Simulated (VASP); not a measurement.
# WC (I4mm) in VASP: further runs

WC is run at these levels: r2SCAN; tasks: single point.

All numbers are computed with VASP 6.6.1; they aren't measurements. Logs are shortened: lines on timing, memory, paths and dates and some standing lists are left out, and cuts for length are marked.

**1. The cell of the first run**

Symmetry: I4mm, No. 107, tetragonal system. The conventional cell has a = 3.101 Å, b = 3.101 Å, c = 4.385 Å, α = 90.00°, β = 90.00°, γ = 90.00°. Within 2.1 Å of W (site symmetry 4mm) lie 1 C at 1.59 Å. C (site symmetry 4mm) has 1 W at 1.59 Å within 2.1 Å.

**2. Single point, r2SCAN (atom 2 (C) moved by (+0.000, -0.600) A along [1 1 0] and z)**

File POSCAR:

```
WC
1.0
    0.0000000000      2.1926840000      2.1926840000
    2.1926840000      0.0000000000      2.1926840000
    2.1926840000      2.1926840000      0.0000000000
W C
1 1
Direct
    0.0000000000      0.0000000000      0.0000000000
    0.3631813795      0.3631813795      0.6368186205
```

File INCAR.step1:

```
PREC = Accurate
ENCUT = 520
ISMEAR = 0
SIGMA = 0.15
LREAL = F
LASPH = T
NELM = 60
NBANDS = 16
GGA = PE
ALGO = Normal
EDIFF = 1E-4
LWAVE = T
LCHARG = F
```

File INCAR.step2:

```
PREC = Accurate
ENCUT = 520
EDIFF = 1E-6
ISMEAR = 0
SIGMA = 0.15
LREAL = F
LASPH = T
NELM = 60
ALGO = Normal
ISIF = 2
LWAVE = F
LCHARG = T
METAGGA = R2SCAN
LMIXTAU = T
LELF = T
LVHAR = T
NBANDS = 16
ISTART = 1
```

File KPOINTS:

```
regular mesh
0
Gamma
  18 18 18
```

Potentials or basis: VASP PAW PBE potentials, release 64 (W_sv, C).

Command:

```console
$ cat potpaw_PBE.64/W_sv/POTCAR potpaw_PBE.64/C/POTCAR > POTCAR
$ cp INCAR.step1 INCAR
$ mpirun -np 1 vasp_std > vasp.out
$ cp INCAR.step2 INCAR
$ mpirun -np 1 vasp_std > vasp.out
```

OUTCAR:

```text
PREC = Accurate
   ENCUT = 520
   EDIFF = 1E-6
   ISMEAR = 0
   LREAL = F
   LASPH = T
   NELM = 60
   ISIF = 2
   METAGGA = R2SCAN
   ISTART = 1

 ion  position               nearest neighbor table
   1  0.000  0.000  0.000-   2 1.59   2 2.27   2 2.27   2 2.27   2 2.27
   2  0.363  0.363  0.637-   1 1.59   1 2.27   1 2.27   1 2.27   1 2.27

  LATTYP: Found a face centered cubic cell.
 ALAT       =     4.3853680000

  Lattice vectors:

 A1 = (   0.0000000000,   2.1926840000,   2.1926840000)
 A2 = (   2.1926840000,   0.0000000000,   2.1926840000)
 A3 = (   2.1926840000,   2.1926840000,   0.0000000000)

Analysis of symmetry for initial positions (statically):
=====================================================================
 Subroutine PRICEL returns:
 Original cell was already a primitive cell.

 Routine SETGRP: Setting up the symmetry group for a
 face centered cubic supercell.

 Subroutine GETGRP returns: Found  8 space group operations
 (whereof  8 operations were pure point group operations)
 out of a pool of 48 trial point group operations.

The static configuration has the point symmetry C_4v.

Analysis of symmetry for dynamics (positions and initial velocities):
=====================================================================
 Subroutine PRICEL returns:
 Original cell was already a primitive cell.

 Routine SETGRP: Setting up the symmetry group for a
 face centered cubic supercell.

 Subroutine GETGRP returns: Found  8 space group operations
 (whereof  8 operations were pure point group operations)
 out of a pool of 48 trial point group operations.

The dynamic configuration has the point symmetry C_4v.

 Subroutine INISYM returns: Found  8 space group operations
 (whereof  8 operations are pure point group operations),
 and found     1 'primitive' translations

----------------------------------------------------------------------------------------

                                     Primitive cell

  volume of cell :      21.0842

  direct lattice vectors                    reciprocal lattice vectors
     0.000000000  2.192684000  2.192684000    -0.228031034  0.228031034  0.228031034
     2.192684000  0.000000000  2.192684000     0.228031034 -0.228031034  0.228031034
     2.192684000  2.192684000  0.000000000     0.228031034  0.228031034 -0.228031034

  length of vectors
     3.100923451  3.100923451  3.100923451     0.394961337  0.394961337  0.394961337

  position of ions in fractional coordinates (direct lattice)
     0.000000000  0.000000000  0.000000000
     0.363181379  0.363181379  0.636818621

  ion indices of the primitive-cell ions
   primitive index   ion index
                 1           1
                 2           2

----------------------------------------------------------------------------------------

 KPOINTS: regular mesh

Automatic generation of k-mesh.
 Grid dimensions read from file:
 generate k-points for:   18   18   18

 Generating k-lattice:

  Cartesian coordinates                     Fractional coordinates (reciprocal lattice)
    -0.012668391  0.012668391  0.012668391     0.055555556  0.000000000  0.000000000
     0.012668391 -0.012668391  0.012668391     0.000000000  0.055555556  0.000000000
     0.012668391  0.012668391 -0.012668391     0.000000000  0.000000000  0.055555556

  Length of vectors
     0.021942296  0.021942296  0.021942296

  Shift w.r.t. Gamma in fractional coordinates (k-lattice)
     0.000000000  0.000000000  0.000000000

 Subroutine IBZKPT returns following result:
 ===========================================

 Found    480 irreducible k-points:

 Following reciprocal coordinates:
            Coordinates               Weight
  0.000000  0.000000  0.000000      1.000000
  0.055556  0.000000  0.000000      8.000000
  0.111111  0.000000  0.000000      8.000000
  0.166667  0.000000  0.000000      8.000000
  0.222222  0.000000  0.000000      8.000000
  0.277778  0.000000  0.000000      8.000000
[... 16 lines left out ...]
  0.388889  0.055556  0.000000      8.000000
  0.000000  0.388889  0.055556     16.000000
 [... further k-points ...]
   k-points           NKPTS =    480   k-points in BZ     NKDIM =    480   number of bands    NBANDS=     16
   number of dos      NEDOS =    301   number of ions     NIONS =      2
   total plane-waves  NPLWV =  13824
   dimension x,y,z NGX =    24 NGY =   24 NGZ =   24
   dimension x,y,z NGXF=    48 NGYF=   48 NGZF=   48
   ions per type =               1   1
   NGX,Y,Z   is equivalent  to a cutoff of  12.87, 12.87, 12.87 a.u.
   NGXF,Y,Z  is equivalent  to a cutoff of  25.73, 25.73, 25.73 a.u.
 SYSTEM =  unknown system
   PREC   = accura    normal or accurate (medium, high low for compatibility)
   ISTART =      1    job   : 0-new  1-cont  2-samecut
   ICHARG =      0    charge: 1-file 2-atom 10-const
   ISPIN  =      1    spin polarized calculation?
   LNONCOLLINEAR =      F non collinear calculations
   LSORBIT =      F    spin-orbit coupling
   LASPH  =      T    aspherical Exc in radial PAW
   ENCUT  =  520.0 eV  38.22 Ry    6.18 a.u.   5.77  5.77  5.77*2*pi/ulx,y,z
   NELM   =     60;   NELMIN=  2; NELMDL=  0     # of ELM steps
   EDIFF  = 0.1E-05   stopping-criterion for ELM
   LREAL  =      F    real-space projection
   EDIFFG = 0.1E-04   stopping-criterion for IOM
   NSW    =      0    number of steps for IOM
   IBRION =     -1    ionic relax: 0-MD 1-quasi-New 2-CG
   NFREE  =      0    steps in history (QN), initial steepest desc. (CG)
   ISIF   =      2    stress and relaxation
   ISYM   =      2    0-nonsym 1-usesym 2-fastsym
   POTIM  = 0.5000    time-step for ionic-motion
   TEBEG  =    0.0;   TEEND  =   0.0 temperature during run
   PSTRESS=    0.0 pullay stress
   NELECT =      18.0000    total number of electrons
   NUPDOWN=      -1.0000    fix difference up-down
   EMIN   =  10.00;   EMAX   =-10.00  energy-range for DOS
   EFERMI =   0.00;   METHOD = LEGACY
   ISMEAR =     0;   SIGMA  =   0.15  broadening in eV -4-tet -1-fermi 0-gaus
   EFERMI_NEDOS =   21; number of points for ismear=-14 and -15
   IALGO  =     38    algorithm
   IMIX   =      4    mixing-type and parameters
     AMIX     =   0.40;   BMIX     =  1.00
     AMIX_MAG =   1.60;   BMIX_MAG =  1.00
  volume/ion in A,a.u.               =      10.54        71.14
  Fermi-wavevector in a.u.,A,eV,Ry     =   1.553029  2.934800 32.815887  2.411900
  Thomas-Fermi vector in A             =   2.657319
   LORBIT       =      0    0 simple, 1 ext, 2 COOP (PROOUT), +10 PAW based schemes
   METAGGA = R2SCAN    functional components
   LHFCALC =     F    Hartree Fock is set to
   AEXX    =    0.0000 exact exchange contribution
   IVDW    =     0    specifies the selected vdW correction
   LEPSILON=     F    determine dielectric tensor
   LRPA    =     F    only Hartree local field effects (RPA)
 non-spin polarized calculation
 Gauss-broadening in eV      SIGMA  =   0.15
  energy-cutoff  :      520.00
  volume of cell :       21.08
 maximum number of plane-waves:       588
   NGX = 11   NGY = 11   NGZ = 11

 number of electron      18.0000000 magnetization

 Free energy of the ion-electron system (eV)
  ---------------------------------------------------
  ext. energy  EPLUGINS =         0.00000000
  ---------------------------------------------------
  free energy    TOTEN  =       -57.61761546 eV

  energy without entropy =      -57.60809479  energy(sigma->0) =      -57.61285512

 E-fermi :  11.9001     XC(G=0): -14.6212

 val. band max:       11.8956746544   @ k =   0.3889   0.0556   0.4444
 cond. band min:      11.9069029248   @ k =   0.0000  -0.3889   0.1111
 fundamental gap:      0.0112282704
 Fermi energy:        11.9001174114

 k-point     1 :       0.0000    0.0000    0.0000
  band No.  band energies     occupation
      1     -64.6864      2.00000
      2     -28.8549      2.00000
      3     -28.0016      2.00000
      4     -28.0016      2.00000
      5      -4.0121      2.00000
      6       6.0272      2.00000
[... 8 lines left out ...]
     15      21.8010      0.00000
     16      33.7686      0.00000

 k-point     2 :       0.0556    0.0000    0.0000
  band No.  band energies     occupation
      1     -64.6851      2.00000
      2     -28.8642      2.00000
      3     -28.0158      2.00000
      4     -28.0044      2.00000
      5      -3.9237      2.00000
      6       5.8634      2.00000
[... 8 lines left out ...]
     15      22.0199      0.00000
     16      33.2609      0.00000

 k-point     3 :       0.1111    0.0000    0.0000
  band No.  band energies     occupation
      1     -64.6813      2.00000
      2     -28.8920      2.00000
      3     -28.0553      2.00000
      4     -28.0124      2.00000
      5      -3.6649      2.00000
      6       5.5181      2.00000
[... 8 lines left out ...]
     15      22.6388      0.00000
     16      32.0038      0.00000

 k-point     4 :       0.1667    0.0000    0.0000
  band No.  band energies     occupation
      1     -64.6754      2.00000
      2     -28.9371      2.00000
      3     -28.1120      2.00000
      4     -28.0247      2.00000
      5      -3.2549      2.00000
      6       5.0881      2.00000
[... 8 lines left out ...]
     15      23.5238      0.00000
     16      30.5748      0.00000
[... 324 lines left out ...]
 k-point    22 :       0.0000    0.3333    0.0556
  band No.  band energies     occupation
      1     -64.6550      2.00000
      2     -29.1002      2.00000
      3     -28.2909      2.00000
      4     -28.0702      2.00000
      5      -1.6862      2.00000
      6       3.7855      2.00000
[... 8 lines left out ...]
     15      25.1399      0.00000
     16      28.3186      0.00000

 k-point    23 :       0.3889    0.0556    0.0000
  band No.  band energies     occupation
      1     -64.6484      2.00000
      2     -29.1988      2.00000
      3     -28.2937      2.00000
      4     -28.0912      2.00000
      5      -1.0123      2.00000
      6       3.3692      2.00000
[... 8 lines left out ...]
     15      25.3466      0.00000
     16      27.7642      0.00000

 k-point    24 :       0.0000    0.3889    0.0556
  band No.  band energies     occupation
      1     -64.6486      2.00000
      2     -29.1644      2.00000
      3     -28.3291      2.00000
      4     -28.0848      2.00000
      5      -1.0887      2.00000
      6       3.3507      2.00000
[... 8 lines left out ...]
     15      24.9389      0.00000
     16      28.0254      0.00000

 [... further k-points ...]

------------------------ aborting loop because EDIFF is reached ----------------------------------------

  FORCE on cell =-STRESS in cart. coord.  units (eV):
  Direction    XX          YY          ZZ          XY          YZ          ZX
  --------------------------------------------------------------------------------------
  -------------------------------------------------------------------------------------
  Total       -0.3270253     -0.3270253     29.9939545      0.0000000     -0.0000000      0.0000000
  in kB      -24.8504270    -24.8504270   2279.2196054      0.0000000     -0.0000000      0.0000000
  external PRESSURE =     743.1729172 kB  Pullay stress =       0.0000000 kB

 VOLUME and BASIS-vectors are now :
 -----------------------------------------------------------------------------
  energy-cutoff  :      520.00
  volume of cell :       21.08
      direct lattice vectors                 reciprocal lattice vectors
     0.000000000  2.192684000  2.192684000    -0.228031034  0.228031034  0.228031034
     2.192684000  0.000000000  2.192684000     0.228031034 -0.228031034  0.228031034
     2.192684000  2.192684000  0.000000000     0.228031034  0.228031034 -0.228031034

 POSITION                                       TOTAL-FORCE (eV/Angst)
 -----------------------------------------------------------------------------------
      0.00000      0.00000      0.00000         0.000000      0.000000    -17.844834
      2.19268      2.19268      1.59268         0.000000      0.000000     17.844834
 -----------------------------------------------------------------------------------
    total drift:                                0.000000      0.000000      0.000218

  FREE ENERGIE OF THE ION-ELECTRON SYSTEM (eV)
  ---------------------------------------------------
  free  energy   TOTEN  =       -57.6176154580 eV

  energy  without entropy=      -57.6080947893  energy(sigma->0) =      -57.61285512
```

It took 2.4 min on 1 thread of Intel Xeon 6975P-C (Granite Rapids), shared host; peak memory 0.27 GiB.

Results:

```
Free energy            : -57.6176 eV
Pressure               : 74.3 GPa
Largest force          : 17.845 eV/Å
Band gap on the k mesh : zero (bands 9 and 10 overlap by 4.45 eV)
```

Forces in eV/Å, atoms in the order of the input:
```
W     0.000   0.000 -17.845
C     0.000   0.000  17.845
```

Stress tensor (GPa, compression positive):
```
 -2.49   0.00   0.00
  0.00  -2.49   0.00
  0.00   0.00 227.92
```

Caveat: the cell differs from its parent crystal (atom 2 (C) moved by (+0.000, -0.600) A along [1 1 0] and z); the stress differs along the axes, from -2 to 228 GPa; the PAW data sets were made with another functional, which shifts forces and pressure a little; spin-orbit coupling is left out, which moves the levels of the heavy elements.

**3. Single point, r2SCAN (atom 2 (C) moved by (+0.000, -0.300) A along [1 1 0] and z)**

Changes to POSCAR since step 2:

```diff
@@ -9,2 +9,2 @@
     0.0000000000      0.0000000000      0.0000000000
-    0.3631813795      0.3631813795      0.6368186205
+    0.4315906898      0.4315906898      0.5684093102
```

File INCAR.step1:

```
SYSTEM = WC
PREC = Accurate ; ENCUT = 520
ISMEAR = 0 ; SIGMA = 0.15
LREAL = .FALSE. ; LASPH = .TRUE.
NELM = 80 ; NBANDS = 16
GGA = PE ; ALGO = Normal
EDIFF = 1E-4 ; LWAVE = .TRUE.
LCHARG = .FALSE.
```

File INCAR.step2:

```
SYSTEM = WC
PREC = Accurate ; ENCUT = 520
EDIFF = 1E-7 ; ISMEAR = 0
SIGMA = 0.15 ; LREAL = .FALSE.
LASPH = .TRUE. ; NELM = 80
ALGO = Normal ; ISIF = 2
LWAVE = .FALSE. ; LCHARG = .FALSE.
METAGGA = R2SCAN ; LMIXTAU = .TRUE.
NBANDS = 16 ; ISTART = 1
```

File KPOINTS:

```
Automatic mesh
0
G
  18 18 18
  0 0 0
```

Potentials or basis: VASP PAW PBE potentials, release 64 (W_sv, C).

Command:

```console
$ cat potpaw_PBE.64/W_sv/POTCAR potpaw_PBE.64/C/POTCAR > POTCAR
$ cp INCAR.step1 INCAR
$ mpirun -np 1 vasp_std > vasp.out
$ cp INCAR.step2 INCAR
$ mpirun -np 1 vasp_std > vasp.out
```

Run time: 2.8 min. Hardware: 1 thread of Intel Xeon 6975P-C (Granite Rapids), shared host; peak memory 0.28 GiB.

Results (log left out):

* Free energy: -60.2701 eV
* Pressure: 12.1 GPa
* Largest force: 3.153 eV/Å
* Band gap on the k mesh: zero (bands 9 and 10 overlap by 3.24 eV)

Forces on the atoms (eV/Å):
```
W    0.000  0.000 -3.153
C    0.000  0.000  3.153
```

Stress tensor (GPa, compression positive):
```
-4.09  0.00  0.00
 0.00 -4.09  0.00
 0.00  0.00 44.38
```

Levels at points of the mesh, in eV from the Fermi level:
```csv
k point,band 7,band 8,band 9,band 10,band 11,band 12
"(0.00, 0.00, 0.00)",-4.13,-3.82,-2.57,-0.72,0.87,0.87
"(0.50, 0.00, 0.00)",-6.66,-6.53,0.98,1.39,2.68,4.69
"(0.50, 0.50, 0.00)",-5.46,-2.54,-2.54,1.22,2.49,2.49
"(0.00, 0.50, 0.50)",-5.76,-3.25,-0.99,2.10,2.49,2.57
```

Caveat: the cell differs from its parent crystal (atom 2 (C) moved by (+0.000, -0.300) A along [1 1 0] and z); the stress differs along the axes, from -4 to 44 GPa; the PAW data sets were made with another functional, which shifts forces and pressure a little; spin-orbit coupling is left out, which moves the levels of the heavy elements.
